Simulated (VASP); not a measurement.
A run of VASP 6.6.1:

INCAR

```
PREC     = Accurate       # precision mode
ENCUT    = 520            # plane-wave cutoff, eV
EDIFF    = 1E-7           # SCF threshold, eV
ISMEAR   = 0              # smearing method
SIGMA    = 0.1            # smearing width, eV
LREAL    = False          # projectors in reciprocal space
LASPH    = True           # aspherical terms in the spheres
NELM     = 80             # most SCF steps
ALGO     = Fast           # electronic algorithm
ISIF     = 2              # what is computed and relaxed
LWAVE    = False          # write WAVECAR
LCHARG   = True           # write CHGCAR
GGA      = PS             # functional
LELF     = True           # ELF
LVHAR    = True         
NBANDS   = 24             # bands
```

The input KPOINTS:

```
regular mesh
0
Gamma
  10 14 10
```

File POSCAR:

```
MgW
1.0
    4.7033166349      0.0000000000      0.0144237130
    0.0000000000      3.3350714890      0.0000000000
   -0.0130048262      0.0000000000      4.2407454726
Mg W
2 2
Direct
    0.5000000000      0.2500002078      0.7500000000
    0.5000000000      0.7499997922      0.2500000000
    0.0000000000      0.7500072605      0.7500000000
    0.0000000000      0.2499927395      0.2500000000
```

Potentials or basis: VASP PAW PBE potentials, release 64 (Mg, W_sv).

Launch:

```sh
$ cat potpaw_PBE.64/Mg/POTCAR potpaw_PBE.64/W_sv/POTCAR > POTCAR
$ mpirun -np 1 vasp_std > vasp.out
```

Hardware: 1 thread of Intel(R) Xeon(R) 6975P-C (Granite Rapids), with other jobs on the host.

Question: Estimate the wall time of this run.

Answer: Wall time 3.3 min on 1 thread of Intel(R) Xeon(R) 6975P-C (Granite Rapids), on a shared host, peak memory 0.5 GiB. Counts: scf iterations 15, k points 288.
